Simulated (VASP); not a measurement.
Here is a VASP 6.6.1 calculation.

File INCAR:

```
SYSTEM = PtSe2
PREC = Accurate
ENCUT = 400
EDIFF = 1E-6
ISMEAR = -5
SIGMA = 0.05
LREAL = .FALSE.
LASPH = .TRUE.
NELM = 120
ALGO = Normal
ISIF = 2
LWAVE = .FALSE.
LCHARG = .FALSE.
LDIPOL = .TRUE.
IDIPOL = 3
DIPOL = 0.5 0.5 0.415
GGA = PE
IVDW = 12
NBANDS = 31
GGA_COMPAT = .FALSE.
NELMDL = -8
```

Contents of KPOINTS:

```
regular mesh
0
G
  9 9 1
  0 0 0
```

Contents of POSCAR:

```
PtSe2
1.0
    3.7070357926      0.0000000000      0.0000000000
   -1.8535178963      3.2103871691      0.0000000000
    0.0000000000      0.0000000000     22.7981614598
Se Pt
4 2
Direct
    0.6666666667      0.3333333333      0.1973843377
    0.3333333333      0.6666666667      0.3135814589
    0.6666666667      0.3333333333      0.5157907470
    0.3333333333      0.6666666667      0.6319878682
    0.0000000000      0.0000000000      0.2554828983
    0.0000000000      0.0000000000      0.5738893076
```

Potentials or basis: VASP PAW PBE potentials, release 64 (Se, Pt).

Launch:

```sh
$ cat potpaw_PBE.64/Se/POTCAR potpaw_PBE.64/Pt/POTCAR > POTCAR
$ mpirun -np 1 vasp_std > vasp.out
```

Task: What does it give for the dispersion energy per atom?

Result: -0.320 eV.

Task: Predict the band gap on the k mesh.

Result: 1.29 eV (least direct gap 1.45 eV).

Task: Estimate the largest force.

Result: 0.057 eV/Å.

Forces in eV/Å, atoms in the order of the input:
```
Se   0.000  0.000  0.004
Se   0.000  0.000  0.057
Se   0.000  0.000 -0.057
Se   0.000  0.000 -0.004
Pt   0.000  0.000  0.028
Pt   0.000  0.000 -0.028
```

Caveat: spin-orbit coupling is left out, which moves the levels of the heavy elements.

Time and hardware: the PBE+D3(BJ) single point behind this (6 atoms in its input) took 92 s of wall time on one MPI rank of Intel Xeon 8481C. The host was shared with other jobs, which can slow a run.
